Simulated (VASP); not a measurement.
ZrS4, 10 atoms in the cell. Symmetry: P2_1, No. 4, monoclinic system. Conventional cell: a = 5.117 Å, b = 9.331 Å, c = 5.145 Å, α = 90.00°, β = 95.57°, γ = 90.00°. Zr (site symmetry 1) has 7 S at 2.37 to 2.75 Å within 3.1 Å. Within 2.8 Å of S (site symmetry 1) lie 1 S at 2.11 Å and 2 Zr at 2.68 to 2.69 Å. S (site symmetry 1) has 3 S at 2.12 to 3.09 Å and 2 Zr at 2.64 to 2.75 Å within 3.1 Å. S (site symmetry 1) has 2 Zr at 2.37 to 2.60 Å and 2 S at 2.91 to 2.95 Å within 3.1 Å. S (site symmetry 1) has 2 S at 2.11 to 2.12 Å and 1 Zr at 2.58 Å within 2.8 Å. 

| Property | Result |
| --- | --- |
| Program | VASP 6.6.1 |
| Task | single point |
| Functional | PBE |
| Potentials or basis | VASP PAW PBE potentials, release 64 (Zr_sv, S) |
| Cutoff | 520 eV |
| k mesh | 4 × 2 × 4 |
| Occupations | gaussian, width 0.1 eV |
| Spin | no spin polarisation |
| Dipole correction | no |
| Further INCAR settings | ALGO = Normal; EDIFF = 1e-06; NBANDS = 47 |

Potentials or basis: VASP PAW PBE potentials, release 64 (Zr_sv, S).

Command:

```console
$ cat potpaw_PBE.64/Zr_sv/POTCAR potpaw_PBE.64/S/POTCAR > POTCAR
$ mpirun -np 1 vasp_std > vasp.out
```

Hardware: 1 thread of Intel(R) Xeon(R) 6975P-C (Granite Rapids) (shared host).

**Question.** Estimate the wall time of this run.

**Answer.** Wall time 2.2 min on 1 thread of Intel(R) Xeon(R) 6975P-C (Granite Rapids), on a shared host, peak memory 0.42 GiB. Counts: scf iterations 15, k points 20.
